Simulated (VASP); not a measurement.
Input of a VASP 6.6.1 run:

The input INCAR:

```
SYSTEM = AcAs
PREC     = Accurate       ! precision mode
ENCUT    = 500            ! plane-wave cutoff, eV
EDIFF    = 1E-6           ! SCF threshold, eV
ISMEAR   = 0              ! smearing method
SIGMA    = 0.05           ! smearing width, eV
LREAL    = .FALSE.        ! projectors in reciprocal space
LASPH    = .TRUE.         ! aspherical terms in the spheres
NELM     = 200            ! most SCF steps
ALGO     = Normal         ! electronic algorithm
ISIF     = 2              ! what is computed and relaxed
LWAVE    = .FALSE.        ! write WAVECAR
LCHARG   = .TRUE.         ! write CHGCAR
GGA      = PE             ! functional
LELF     = .TRUE.         ! ELF
LVHAR    = .TRUE.       
NBANDS   = 15             ! bands
GGA_COMPAT= .FALSE.      
LMAXMIX  = 6              ! l up to which the mixer works
```

The input KPOINTS:

```
regular mesh
0
G
  8 8 8
  0 0 0
```

The input POSCAR:

```
AcAs
1.0
    0.0000000000      3.5263468188      3.5263468188
    3.5263468188      0.0000000000      3.5263468188
    3.5263468188      3.5263468188      0.0000000000
Ac As
1 1
Direct
    0.0000000000      0.0000000000      0.0000000000
    0.2500000000      0.2500000000      0.2500000000
```

Potentials or basis: VASP PAW PBE potentials, release 64 (Ac, As).

The run is started by

```bash
$ cat potpaw_PBE.64/Ac/POTCAR potpaw_PBE.64/As/POTCAR > POTCAR
$ mpirun -np 1 vasp_std > vasp.out
```

**Question.** What does it give for the pressure?

**Answer.** 0.0 GPa.

**Question.** Predict the band gap on the k mesh.

**Answer.** 1.10 eV (least direct gap 1.47 eV).

Caveat: spin-orbit coupling is left out, which moves the levels of the heavy elements. A k mesh can miss the band edges.

Cost: the PBE single point behind this (2 atoms in its input) needed 78 s of wall time on one MPI rank of Intel Xeon 8259CL. The host was shared with other jobs, which can slow a run.
